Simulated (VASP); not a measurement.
# Zn15Se16 (a cell with a defect) in VASP: single point with HSE06

Aim: the single point of Zn15Se16 (a cell with a defect) with HSE06.

All numbers are computed with VASP 6.6.1; they aren't measurements. Logs are shortened: lines on timing, memory, paths and dates and some standing lists are left out, and cuts for length are marked.

## 1. The cell of the first run

The cell holds a defect, 31 atoms: a = 9.812 Å, b = 9.812 Å, c = 9.812 Å, α = 109.47°, β = 109.47°, γ = 109.47°.

## 2. Single point, HSE06

File POSCAR:

```
Zn15Se16
1.0
   -5.6648850000      5.6648850000     -5.6648850000
    5.6648850000      5.6648850000      5.6648850000
    5.6648850000     -5.6648850000     -5.6648850000
Zn Se
15 16
Direct
    0.2354839800      0.4874596700      0.2354072500
   -0.0024882400      0.2493607700      0.7594442500
   -0.0025455900      0.4959155500      0.4973522400
   -0.0025349600      0.7579521500      0.2507738600
    0.2508354400     -0.0040069800      0.7593604900
    0.2354352400      0.2340011700      0.4886824300
    0.2508283100      0.7579285700     -0.0026377400
    0.4975724500     -0.0039407700      0.4974509800
    0.4887592200      0.2340296800      0.2353485100
    0.4974868600      0.4959401100     -0.0026671000
    0.5060676800      0.7426048200      0.7440410700
    0.7594666300     -0.0040089500      0.2507235400
    0.7595160500      0.2493428200     -0.0025760300
    0.7440775900      0.5046113800      0.7439952800
    0.7440942200      0.7425703600      0.5059450600
   -0.0025296400     -0.0040586900      0.2310678400
   -0.0024433000      0.2297169600     -0.0025269800
   -0.0025426100      0.4975240400      0.7485885300
   -0.0025187600      0.7471404200      0.4989436100
    0.2311894300     -0.0040600000     -0.0026445600
    0.2462527100      0.2447589500      0.7476931600
    0.2471223100      0.4944340700      0.4958366400
    0.2463298800      0.7464338200      0.2462388200
    0.4990494200     -0.0040029100      0.7486000000
    0.4959015000      0.2456331000      0.4958054200
    0.4959030600      0.4944322800      0.2469875900
    0.4990335500      0.7471589700     -0.0026008300
    0.7487231000     -0.0040017000      0.4989492100
    0.7477707500      0.2447503900      0.2461591600
    0.7487004800      0.4975249800     -0.0026306800
    0.7637373100      0.7622887700      0.7636333500
```

File INCAR.step1:

```
SYSTEM = Zn15Se16
PREC = Accurate ; ENCUT = 400
EDIFF = 1E-5 ; ISMEAR = -1
SIGMA = 0.01 ; LREAL = Auto
LASPH = .TRUE. ; NELM = 120
ALGO = Normal ; ISIF = 2
LWAVE = .TRUE. ; LCHARG = .FALSE.
GGA = PE ; NELECT = 278.0
NBANDS = 159 ; GGA_COMPAT = .FALSE.
```

File INCAR.step2:

```
SYSTEM = Zn15Se16
PREC = Accurate ; ENCUT = 400
EDIFF = 1E-6 ; ISMEAR = -1
SIGMA = 0.01 ; LREAL = Auto
LASPH = .TRUE. ; NELM = 120
ALGO = Normal ; ISIF = 2
LWAVE = .FALSE. ; LCHARG = .FALSE.
GGA = PE ; LHFCALC = .TRUE.
HFSCREEN = 0.2079 ; PRECFOCK = Fast
ISTART = 1 ; NELECT = 278.0
NBANDS = 159 ; GGA_COMPAT = .FALSE.
```

File KPOINTS:

```
Automatic mesh
0
Gamma
  1 1 1
  0.25 0.25 0.25
```

Potentials or basis: VASP PAW PBE potentials, release 64 (Zn, Se).

Launch:

```bash
> cat potpaw_PBE.64/Zn/POTCAR potpaw_PBE.64/Se/POTCAR > POTCAR
> cp INCAR.step1 INCAR
> mpirun -np 1 vasp_std > vasp.out
> cp INCAR.step2 INCAR
> mpirun -np 1 vasp_std > vasp.out
```

OUTCAR:

```text
SYSTEM = Zn15Se16
   PREC = Accurate
   ENCUT = 400
   EDIFF = 1E-6
   ISMEAR = -1
   LREAL = Auto
   LASPH = .TRUE.
   NELM = 120
   ISIF = 2
   GGA = PE
   LHFCALC = .TRUE.
   HFSCREEN = 0.2079
   PRECFOCK = Fast
   ISTART = 1
   NELECT = 278.0

 ion  position               nearest neighbor table
   1  0.235  0.487  0.235-  17 2.41  23 2.47  22 2.50  26 2.50
   2  0.998  0.249  0.759-  17 2.41  18 2.47  21 2.50  28 2.50
   3  0.997  0.496  0.497-  22 2.46  29 2.46  19 2.46  18 2.46
   4  0.997  0.758  0.251-  16 2.41  19 2.47  30 2.50  23 2.50
   5  0.251  0.996  0.759-  20 2.41  24 2.47  21 2.50  19 2.50
   6  0.235  0.234  0.489-  16 2.41  21 2.47  22 2.50  25 2.50
   7  0.251  0.758  0.997-  20 2.41  27 2.47  18 2.50  23 2.50
   8  0.498  0.996  0.497-  28 2.46  24 2.46  25 2.46  23 2.46
   9  0.489  0.234  0.235-  20 2.41  29 2.47  26 2.50  25 2.50
  10  0.497  0.496  0.997-  30 2.46  27 2.46  21 2.46  26 2.46
  11  0.506  0.743  0.744-  31 2.41  22 2.47  27 2.50  24 2.50
  12  0.759  0.996  0.251-  16 2.41  28 2.47  29 2.50  27 2.50
  13  0.760  0.249  0.997-  17 2.41  30 2.47  29 2.50  24 2.50
  14  0.744  0.505  0.744-  31 2.41  25 2.47  30 2.50  18 2.50
  15  0.744  0.743  0.506-  31 2.41  26 2.47  19 2.50  28 2.50
  16  0.997  0.996  0.231-   6 2.41   4 2.41  12 2.41
  17  0.998  0.230  0.997-   1 2.41   2 2.41  13 2.41
  18  0.997  0.498  0.749-   3 2.46   2 2.47   7 2.50  14 2.50
  19  0.997  0.747  0.499-   3 2.46   4 2.47  15 2.50   5 2.50
  20  0.231  0.996  0.997-   9 2.41   7 2.41   5 2.41
  21  0.246  0.245  0.748-  10 2.46   6 2.47   5 2.50   2 2.50
  22  0.247  0.494  0.496-   3 2.46  11 2.47   6 2.50   1 2.50
  23  0.246  0.746  0.246-   8 2.46   1 2.47   7 2.50   4 2.50
  24  0.499  0.996  0.749-   8 2.46   5 2.47  11 2.50  13 2.50
  25  0.496  0.246  0.496-   8 2.46  14 2.47   9 2.50   6 2.50
  26  0.496  0.494  0.247-  10 2.46  15 2.47   9 2.50   1 2.50
  27  0.499  0.747  0.997-  10 2.46   7 2.47  11 2.50  12 2.50
  28  0.749  0.996  0.499-   8 2.46  12 2.47  15 2.50   2 2.50
  29  0.748  0.245  0.246-   3 2.46   9 2.47  12 2.50  13 2.50
  30  0.749  0.498  0.997-  10 2.46  13 2.47  14 2.50   4 2.50
  31  0.764  0.762  0.764-  15 2.41  11 2.41  14 2.41

  LATTYP: Found a body centered cubic cell.
 ALAT       =    11.3297700000

  Lattice vectors:

 A1 = (  -5.6648850000,   5.6648850000,  -5.6648850000)
 A2 = (   5.6648850000,   5.6648850000,   5.6648850000)
 A3 = (   5.6648850000,  -5.6648850000,  -5.6648850000)

Analysis of symmetry for initial positions (statically):
=====================================================================
 Subroutine PRICEL returns:
 Original cell was already a primitive cell.

 Routine SETGRP: Setting up the symmetry group for a
 body centered cubic supercell.

 Subroutine GETGRP returns: Found  1 space group operations
 (whereof  1 operations were pure point group operations)
 out of a pool of 48 trial point group operations.

The static configuration has the point symmetry C_1 .

Analysis of symmetry for dynamics (positions and initial velocities):
=====================================================================
 Subroutine PRICEL returns:
 Original cell was already a primitive cell.

 Routine SETGRP: Setting up the symmetry group for a
 body centered cubic supercell.

 Subroutine GETGRP returns: Found  1 space group operations
 (whereof  1 operations were pure point group operations)
 out of a pool of 48 trial point group operations.

The dynamic configuration has the point symmetry C_1 .

 Subroutine INISYM returns: Found  1 space group operations
 (whereof  1 operations are pure point group operations),
 and found     1 'primitive' translations

----------------------------------------------------------------------------------------

                                     Primitive cell

  volume of cell :     727.1655

  direct lattice vectors                    reciprocal lattice vectors
    -5.664885000  5.664885000 -5.664885000     0.000000000  0.088263045 -0.088263045
     5.664885000  5.664885000  5.664885000     0.088263045  0.088263045  0.000000000
     5.664885000 -5.664885000 -5.664885000     0.088263045  0.000000000 -0.088263045

  length of vectors
     9.811868639  9.811868639  9.811868639     0.124822795  0.124822795  0.124822795

  position of ions in fractional coordinates (direct lattice)
     0.235483980  0.487459670  0.235407250
     0.997511760  0.249360770  0.759444250
     0.997454410  0.495915550  0.497352240
     0.997465040  0.757952150  0.250773860
     0.250835440  0.995993020  0.759360490
     0.235435240  0.234001170  0.488682430
[... 23 lines left out ...]
     0.748700480  0.497524980  0.997369320
     0.763737310  0.762288770  0.763633350

  ion indices of the primitive-cell ions
   primitive index   ion index
                 1           1
                 2           2
                 3           3
                 4           4
                 5           5
                 6           6
[... 23 lines left out ...]
                30          30
                31          31

----------------------------------------------------------------------------------------

 KPOINTS: Automatic mesh

Automatic generation of k-mesh.
 Grid dimensions read from file:
 generate k-points for:    1    1    1

 Generating k-lattice:

  Cartesian coordinates                     Fractional coordinates (reciprocal lattice)
     0.000000000  0.088263045 -0.088263045     1.000000000  0.000000000  0.000000000
     0.088263045  0.088263045  0.000000000     0.000000000  1.000000000  0.000000000
     0.088263045  0.000000000 -0.088263045     0.000000000  0.000000000  1.000000000

  Length of vectors
     0.124822795  0.124822795  0.124822795

  Shift w.r.t. Gamma in fractional coordinates (k-lattice)
     0.250000000  0.250000000  0.250000000

 Subroutine IBZKPT returns following result:
 ===========================================

 Found      1 irreducible k-points:

 Following reciprocal coordinates:
            Coordinates               Weight
  0.250000  0.250000  0.250000      2.000000
   k-points           NKPTS =      1   k-points in BZ     NKDIM =      2   number of bands    NBANDS=    159
   number of dos      NEDOS =    301   number of ions     NIONS =     31
   total plane-waves  NPLWV = 262144
   dimension x,y,z NGX =    64 NGY =   64 NGZ =   64
   dimension x,y,z NGXF=   128 NGYF=  128 NGZF=  128
   ions per type =              15  16
   NGX,Y,Z   is equivalent  to a cutoff of  10.84, 10.84, 10.84 a.u.
   NGXF,Y,Z  is equivalent  to a cutoff of  21.69, 21.69, 21.69 a.u.
 SYSTEM =  Zn15Se16
   PREC   = accura    normal or accurate (medium, high low for compatibility)
   ISTART =      1    job   : 0-new  1-cont  2-samecut
   ICHARG =      0    charge: 1-file 2-atom 10-const
   ISPIN  =      1    spin polarized calculation?
   LNONCOLLINEAR =      F non collinear calculations
   LSORBIT =      F    spin-orbit coupling
   LASPH  =      T    aspherical Exc in radial PAW
   ENCUT  =  400.0 eV  29.40 Ry    5.42 a.u.  16.00 16.00 16.00*2*pi/ulx,y,z
   NELM   =    120;   NELMIN=  2; NELMDL=  0     # of ELM steps
   EDIFF  = 0.1E-05   stopping-criterion for ELM
   LREAL  =      T    real-space projection
   EDIFFG = 0.1E-04   stopping-criterion for IOM
   NSW    =      0    number of steps for IOM
   IBRION =     -1    ionic relax: 0-MD 1-quasi-New 2-CG
   NFREE  =      0    steps in history (QN), initial steepest desc. (CG)
   ISIF   =      2    stress and relaxation
   ISYM   =      3    0-nonsym 1-usesym 2-fastsym
   POTIM  = 0.5000    time-step for ionic-motion
   TEBEG  =    0.0;   TEEND  =   0.0 temperature during run
   PSTRESS=    0.0 pullay stress
   NELECT =     278.0000    total number of electrons
   NUPDOWN=      -1.0000    fix difference up-down
   EMIN   =  10.00;   EMAX   =-10.00  energy-range for DOS
   EFERMI =   0.00;   METHOD = LEGACY
   ISMEAR =    -1;   SIGMA  =   0.01  broadening in eV -4-tet -1-fermi 0-gaus
   EFERMI_NEDOS =   21; number of points for ismear=-14 and -15
   IALGO  =     38    algorithm
   IMIX   =      1    mixing-type and parameters
     AMIX     =   0.40;   BMIX     =  1.00
     AMIX_MAG =   1.60;   BMIX_MAG =  1.00
  volume/ion in A,a.u.               =      23.46       158.30
  Fermi-wavevector in a.u.,A,eV,Ry     =   1.188170  2.245316 19.208004  1.411749
  Thomas-Fermi vector in A             =   2.324306
   LORBIT       =      0    0 simple, 1 ext, 2 COOP (PROOUT), +10 PAW based schemes
   GGA     = PE    functional components
   LHFCALC =     T    Hartree Fock is set to
   PRECFOCK=fast      Normal, Fast or Accurate (Low or Medium for compatibility)
   ENCUT4O =  -1.0   cutoff for four orbital integrals eV
   NKREDX  =     1    reduce k-point grid by
   NKREDY  =     1    reduce k-point grid by
   NKREDZ  =     1    reduce k-point grid by
   AEXX    =    0.2500 exact exchange contribution
   HFSCREEN=    0.2079 screening length (either q_TF or 0.3 A-1)
   HFSCREENC=   0.2079 screening length for correlation (either q_TF or 0.3 A-1)
   ENCUTFOCK=  -1.0 apply spherical cutoff to Coloumb kernel
   IVDW    =     0    specifies the selected vdW correction
   LEPSILON=     F    determine dielectric tensor
   LRPA    =     F    only Hartree local field effects (RPA)
 non-spin polarized calculation
  energy-cutoff  :      400.00
  volume of cell :      727.17
 maximum number of plane-waves:     13172
 NGX is ok and might be reduce to    64
  NGX = 36; NGY = 36; NGZ = 36

 number of electron     278.0000009 magnetization

 Free energy of the ion-electron system (eV)
  ---------------------------------------------------
  ext. energy  EPLUGINS =         0.00000000
  ---------------------------------------------------
  free energy    TOTEN  =      -110.78357918 eV

  energy without entropy =     -110.78357918  energy(sigma->0) =     -110.78357918

 E-fermi :   1.0295     XC(G=0):  -7.6853

 val. band max:        0.7264293325   @ k =   0.2500   0.2500   0.2500
 cond. band min:       4.6852673108   @ k =   0.2500   0.2500   0.2500
 fundamental gap:      3.9588379783
 Fermi energy:         1.0294823170

 k-point     1 :       0.2500    0.2500    0.2500
  band No.  band energies     occupation
      1     -13.1397      2.00000
      2     -13.1395      2.00000
      3     -13.1391      2.00000
      4     -12.9513      2.00000
      5     -12.5821      2.00000
      6     -12.5819      2.00000
[... 143 lines left out ...]
    150       5.5599      0.00000
    151       5.5602      0.00000
 [bands above 151 left out]

------------------------ aborting loop because EDIFF is reached ----------------------------------------

  FORCE on cell =-STRESS in cart. coord.  units (eV):
  Direction    XX          YY          ZZ          XY          YZ          ZX
  --------------------------------------------------------------------------------------
  -------------------------------------------------------------------------------------
  Total       15.2068981     15.2036563     15.2358443     -0.0182533      0.0147487      0.0125618
  in kB       33.5056413     33.4984985     33.5694188     -0.0402179      0.0324962      0.0276776
  external PRESSURE =      33.5245195 kB  Pullay stress =       0.0000000 kB

 VOLUME and BASIS-vectors are now :
 -----------------------------------------------------------------------------
  energy-cutoff  :      400.00
  volume of cell :      727.17
      direct lattice vectors                 reciprocal lattice vectors
    -5.664885000  5.664885000 -5.664885000     0.000000000  0.088263045 -0.088263045
     5.664885000  5.664885000  5.664885000     0.088263045  0.088263045  0.000000000
     5.664885000 -5.664885000 -5.664885000     0.088263045  0.000000000 -0.088263045

 POSITION                                       TOTAL-FORCE (eV/Angst)
 -----------------------------------------------------------------------------------
      2.76097      2.76184      0.09386        -0.027094     -0.026992     -0.000981
      0.06398      2.76123     -8.54035         0.002652     -0.022150     -0.022021
     -0.02372      5.64233     -5.65860         0.004613      0.002668     -0.000524
      0.06379      8.52363     -2.77742         0.001384      0.025858      0.023994
      8.52292      2.76145     -0.08046         0.023705     -0.023747     -0.001931
      2.76021     -0.10903     -2.77645        -0.022656     -0.002602      0.023168
[... 23 lines left out ...]
      4.22710      1.40974     -7.07286         0.000728     -0.008623      0.001014
      4.31769      4.31887     -4.33410        -0.099154     -0.098581      0.093371
 -----------------------------------------------------------------------------------
    total drift:                               -0.030507     -0.025079     -0.014064

  FREE ENERGIE OF THE ION-ELECTRON SYSTEM (eV)
  ---------------------------------------------------
  free  energy   TOTEN  =      -110.7835791777 eV

  energy  without entropy=     -110.7835791777  energy(sigma->0) =     -110.78357918
```

Wall time 75 min (1 thread of Intel Xeon 8259CL, shared host); peak memory 0.83 GiB.

What came out:

```yaml
Free_energy: -110.7836 eV
Largest_force: 0.168 eV/Å
```

Forces on the atoms (eV/Å):
```
Zn  -0.027 -0.027 -0.001
Zn   0.003 -0.022 -0.022
Zn   0.005  0.003 -0.001
Zn   0.001  0.026  0.024
Zn   0.024 -0.024 -0.002
Zn  -0.023 -0.003  0.023
Zn   0.026  0.002  0.024
Zn   0.003  0.003  0.000
Zn  -0.003 -0.023  0.022
Zn   0.004  0.003  0.000
Zn  -0.003  0.027 -0.024
Zn  -0.023  0.024 -0.002
Zn  -0.022  0.003 -0.022
Zn   0.024  0.025  0.004
Zn   0.027 -0.003 -0.024
Se   0.096 -0.097 -0.098
Se   0.099  0.097  0.095
Se  -0.008 -0.001 -0.001
Se  -0.011 -0.001 -0.001
Se  -0.098  0.094 -0.098
Se   0.004  0.007 -0.004
Se   0.006  0.001  0.002
Se  -0.001 -0.002 -0.009
Se  -0.004  0.000  0.014
Se  -0.006 -0.005 -0.008
Se   0.000  0.008  0.003
Se  -0.002 -0.010 -0.001
Se   0.000 -0.005  0.014
Se   0.008  0.005 -0.002
Se   0.001 -0.009  0.001
Se  -0.099 -0.099  0.093
```

Levels at points of the mesh, in eV from the Fermi level:
| k point | band 137 | band 138 | band 139 | band 140 | band 141 | band 142 |
| --- | --- | --- | --- | --- | --- | --- |
| (0.25, 0.25, 0.25) | -0.30 | -0.30 | -0.30 | 3.66 | 3.66 | 3.66 |

Caveat: the k points lie up to 0.78 Å⁻¹ apart; the cell carries a net charge on a neutralising background, which shifts energy and pressure; the cell is charged against a uniform background, so pressure and absolute levels hang on convention; the PAW data sets were made with another functional, which shifts forces and pressure a little.
